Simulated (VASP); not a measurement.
# Ga2O3 (C2/m) in VASP: settings compared, part 2 of 2

VASP 6.6.1. The steps go on from the part before.

## Step 3: Single point, PBE+D4

This run uses another cell than the first one, of 10.44 Å³/atom.

File INCAR:

```
SYSTEM = Ga2O3
PREC     = Accurate       ! precision mode
ENCUT    = 520            ! plane-wave cutoff, eV
EDIFF    = 1E-6           ! SCF threshold, eV
ISMEAR   = -1             ! smearing method
SIGMA    = 0.05           ! smearing width, eV
LREAL    = .False.        ! projectors in reciprocal space
LASPH    = .True.         ! aspherical terms in the spheres
NELM     = 60             ! most SCF steps
ALGO     = Normal         ! electronic algorithm
ISIF     = 2              ! what is computed and relaxed
LWAVE    = .False.        ! write WAVECAR
LCHARG   = .False.        ! write CHGCAR
GGA      = PE             ! functional
IVDW     = 13             ! dispersion correction
NBANDS   = 55             ! bands
```

File KPOINTS:

```
Automatic mesh
0
Gamma
  9 9 5
  0 0 0
```

File POSCAR:

```
Ga2O3
1.0
    6.1070000000     -1.5185500000      0.0000000000
    6.1070000000      1.5185500000      0.0000000000
   -1.3859888959      0.0000000000      5.6300087380
Ga O
4 6
Direct
    0.3413400000      0.3413400000      0.6859800000
    0.6586600000      0.6586600000      0.3140200000
    0.9095000000      0.9095000000      0.2054000000
    0.0905000000      0.0905000000      0.7946000000
    0.5041000000      0.5041000000      0.7434000000
    0.4959000000      0.4959000000      0.2566000000
    0.8267000000      0.8267000000      0.4368000000
    0.1733000000      0.1733000000      0.5632000000
    0.8355000000      0.8355000000      0.8902000000
    0.1645000000      0.1645000000      0.1098000000
```

Potentials or basis: VASP PAW PBE potentials, release 64 (Ga_d, O).

The run is started by

```console
$ cat potpaw_PBE.64/Ga_d/POTCAR potpaw_PBE.64/O/POTCAR > POTCAR
$ mpirun -np 1 vasp_std > vasp.out
```

Wall time 18 min (1 thread of Intel Xeon Platinum 8259CL at 2.50GHz (Skylake/Cascade Lake), shared host); peak memory 0.64 GiB.

It converged, with:

| Property | Result |
| --- | --- |
| Free energy | -62.6570 eV |
| Pressure | 5.5 GPa |
| Largest force | 0.239 eV/Å |
| Band gap on the k mesh | 2.42 eV (least direct gap 2.44 eV) |
| Dispersion energy per atom | -0.315 eV |

Forces on the atoms (eV/Å):
```
Ga   0.034  0.000 -0.039
Ga  -0.034  0.000  0.039
Ga  -0.109  0.000 -0.070
Ga   0.109  0.000  0.070
O   -0.152  0.000 -0.052
O    0.152  0.000  0.052
O    0.040  0.000  0.033
O   -0.040  0.000 -0.033
O   -0.213  0.000  0.108
O    0.213  0.000 -0.108
```

Stress tensor (GPa, compression positive):
```
5.18 0.00 0.16
0.00 6.20 0.00
0.16 0.00 4.98
```

Levels at points of the mesh, in eV from the valence-band top:
| k point | band 40 | band 41 | band 42 | band 43 | band 44 | band 45 | band 46 | band 47 | band 48 | band 49 |
| --- | --- | --- | --- | --- | --- | --- | --- | --- | --- | --- |
| (0.00, 0.00, 0.00) | -0.67 | -0.66 | -0.47 | -0.28 | -0.02 | 2.42 | 5.73 | 6.76 | 6.79 | 7.81 |

Caveat: the cell stands under pressure. A k mesh can miss the band edges.

## Step 4: Single point, r2SCAN

This run uses another cell than the first one, of 10.51 Å³/atom.

File POSCAR:

```
Ga2O3
1.0
    6.1277564826     -1.5198160643      0.0018938455
    6.1277564826      1.5198160643      0.0018938455
   -1.3889536720      0.0000000000      5.6402464471
Ga O
4 6
Direct
    0.3412130104      0.3412130104      0.6857108436
    0.6587869896      0.6587869896      0.3142891564
    0.9095355277      0.9095355277      0.2053928234
    0.0904644723      0.0904644723      0.7946071766
    0.5037002987      0.5037002987      0.7437531629
    0.4962997013      0.4962997013      0.2562468371
    0.8266481304      0.8266481304      0.4364734966
    0.1733518696      0.1733518696      0.5635265034
    0.8358338611      0.8358338611      0.8909193377
    0.1641661389      0.1641661389      0.1090806623
```

File INCAR.step1:

```
SYSTEM = Ga2O3
PREC = Accurate
ENCUT = 520
ISMEAR = -1
SIGMA = 0.05
LREAL = .False.
LASPH = .True.
NELM = 80
NBANDS = 55
GGA = PE
ALGO = Normal
EDIFF = 1E-4
LWAVE = .True.
LCHARG = .False.
```

File INCAR.step2:

```
SYSTEM = Ga2O3
PREC = Accurate
ENCUT = 520
EDIFF = 1E-6
ISMEAR = -1
SIGMA = 0.05
LREAL = .False.
LASPH = .True.
NELM = 80
ALGO = Normal
ISIF = 2
LWAVE = .False.
LCHARG = .False.
METAGGA = R2SCAN
LMIXTAU = .True.
NBANDS = 55
ISTART = 1
```

KPOINTS is that of step 3.

The run is started by

```console
$ cat potpaw_PBE.64/Ga_d/POTCAR potpaw_PBE.64/O/POTCAR > POTCAR
$ cp INCAR.step1 INCAR
$ mpirun -np 1 vasp_std > vasp.out
$ cp INCAR.step2 INCAR
$ mpirun -np 1 vasp_std > vasp.out
```

It took 2.5 h on 1 thread of Oxide Virtual Turin-like, shared host; peak memory 0.64 GiB.

The run converged. Its results:

```
Free energy            : -102.4420 eV
Pressure               : 1.8 GPa
Largest force          : 0.089 eV/Å
Band gap on the k mesh : 3.01 eV (least direct gap 3.03 eV)
```

Forces on the atoms (eV/Å):
```
Ga   0.022  0.000 -0.054
Ga  -0.022  0.000  0.054
Ga  -0.019  0.000 -0.005
Ga   0.019  0.000  0.005
O   -0.083  0.000 -0.032
O    0.083  0.000  0.032
O   -0.030  0.000  0.057
O    0.030  0.000 -0.057
O   -0.064  0.000 -0.027
O    0.064  0.000  0.027
```

Stress tensor (GPa, compression positive):
```
1.71 0.00 0.05
0.00 2.04 0.00
0.05 0.00 1.73
```

Levels at points of the mesh, in eV from the valence-band top:
```
           k point  band 41  band 42  band 43  band 44  band 45  band 46  band 47  band 48
(0.00, 0.00, 0.00)    -0.67    -0.48    -0.27    -0.02     3.01     6.38     7.43     7.53
```

Caveat: the PAW data sets were made with another functional, which shifts forces and pressure a little. r2SCAN opens gaps a little over a GGA but as a rule still falls short of measured ones.

## Step 5: Single point, r2SCAN+rVV10

This run uses another cell than the first one, of 10.42 Å³/atom.

File POSCAR:

```
Ga2O3
1.0
    6.1041073380     -1.5160846029      0.0018245138
    6.1041073380      1.5160846029      0.0018245138
   -1.3836503949      0.0000000000      5.6283865553
Ga O
4 6
Direct
    0.3411010805      0.3411010805      0.6856300860
    0.6588989195      0.6588989195      0.3143699140
    0.9091117865      0.9091117865      0.2048385259
    0.0908882135      0.0908882135      0.7951614741
    0.5036592884      0.5036592884      0.7445381090
    0.4963407116      0.4963407116      0.2554618910
    0.8270197688      0.8270197688      0.4375175469
    0.1729802312      0.1729802312      0.5624824531
    0.8344873728      0.8344873728      0.8908077721
    0.1655126272      0.1655126272      0.1091922279
```

File INCAR.step1:

```
SYSTEM = Ga2O3
PREC     = Accurate       ! precision mode
ENCUT    = 520            ! plane-wave cutoff, eV
ISMEAR   = -1             ! smearing method
SIGMA    = 0.05           ! smearing width, eV
LREAL    = .FALSE.        ! projectors in reciprocal space
LASPH    = .TRUE.         ! aspherical terms in the spheres
NELM     = 100            ! most SCF steps
NBANDS   = 55             ! bands
GGA      = PE             ! functional
ALGO     = Normal         ! electronic algorithm
EDIFF    = 1E-4           ! SCF threshold, eV
LWAVE    = .TRUE.         ! write WAVECAR
LCHARG   = .FALSE.        ! write CHGCAR
```

File INCAR.step2:

```
SYSTEM = Ga2O3
PREC     = Accurate       ! precision mode
ENCUT    = 520            ! plane-wave cutoff, eV
EDIFF    = 1E-7           ! SCF threshold, eV
ISMEAR   = -1             ! smearing method
SIGMA    = 0.05           ! smearing width, eV
LREAL    = .FALSE.        ! projectors in reciprocal space
LASPH    = .TRUE.         ! aspherical terms in the spheres
NELM     = 100            ! most SCF steps
ALGO     = Normal         ! electronic algorithm
ISIF     = 2              ! what is computed and relaxed
LWAVE    = .FALSE.        ! write WAVECAR
LCHARG   = .FALSE.        ! write CHGCAR
METAGGA  = R2SCAN         ! meta-GGA
LMIXTAU  = .TRUE.       
LUSE_VDW = .TRUE.       
IVDW_NL  = 2            
BPARAM   = 11.95        
CPARAM   = 0.0093       
NBANDS   = 55             ! bands
ISTART   = 1
```

File KPOINTS:

```
Automatic mesh
0
G
  9 9 5
  0 0 0
```

The run is started by

```console
$ cat potpaw_PBE.64/Ga_d/POTCAR potpaw_PBE.64/O/POTCAR > POTCAR
$ cp INCAR.step1 INCAR
$ mpirun -np 1 vasp_std > vasp.out
$ cp INCAR.step2 INCAR
$ mpirun -np 1 vasp_std > vasp.out
```

Run time: 2.2 h. Hardware: 1 thread of Oxide Virtual Turin-like, shared host; peak memory 1 GiB.

The run converged. Its results:

| Quantity | Value |
| --- | --- |
| Free energy | -99.9010 eV |
| Pressure | 1.8 GPa |
| Largest force | 0.085 eV/Å |
| Band gap on the k mesh | 3.04 eV (least direct gap 3.06 eV) |

Forces in eV/Å, atoms in the order of the input:
```
Ga   0.006  0.000 -0.041
Ga  -0.006  0.000  0.041
Ga  -0.028  0.000 -0.001
Ga   0.028  0.000  0.001
O   -0.079  0.000 -0.030
O    0.079  0.000  0.030
O   -0.030  0.000  0.053
O    0.030  0.000 -0.053
O   -0.064  0.000 -0.034
O    0.064  0.000  0.034
```

Stress tensor (GPa, compression positive):
```
1.63 0.00 0.03
0.00 2.03 0.00
0.03 0.00 1.74
```

Levels at points of the mesh, in eV from the valence-band top:
```csv
k point,band 41,band 42,band 43,band 44,band 45,band 46,band 47,band 48
"(0.00, 0.00, 0.00)",-0.66,-0.49,-0.27,-0.02,3.04,6.39,7.43,7.59
```

Caveat: the PAW data sets were made with another functional, which shifts forces and pressure a little. r2SCAN opens gaps a little over a GGA but as a rule still falls short of measured ones.

## Step 6: Overview

```tsv
level	cell	gap on the mesh (eV)	pressure (GPa)	largest force (eV/Å)
RPBE	a = 6.486, b = 6.486, c = 5.929 Å, angles 103.3, 103.3, 27.7°, 10 atoms, atomic positions A	1.88	0.4	0.03
PBE+D4	a = 6.293, b = 6.293, c = 5.798 Å, angles 103.4, 103.4, 27.9°, 10 atoms, atomic positions B	2.42	5.5	0.24
r2SCAN	a = 6.313, b = 6.313, c = 5.809 Å, angles 103.4, 103.4, 27.9°, 10 atoms, atomic positions C	3.01	1.8	0.09
r2SCAN+rVV10	a = 6.290, b = 6.290, c = 5.796 Å, angles 103.4, 103.4, 27.9°, 10 atoms, atomic positions D	3.04	1.8	0.08
```

Alike in all rows: task single point; potentials or basis VASP PAW PBE potentials, release 64 (Ga_d, O); no spin polarisation; k mesh 9 × 9 × 5; cutoff (eV) 520; smearing fermi-dirac 0.05 eV.

Caveats: the PAW data sets were made with another functional, which shifts forces and pressure a little (at least some runs); the cell stands under pressure (at least some runs).

Total energies depend on the potentials used, so only differences within one code and one set of settings carry meaning.
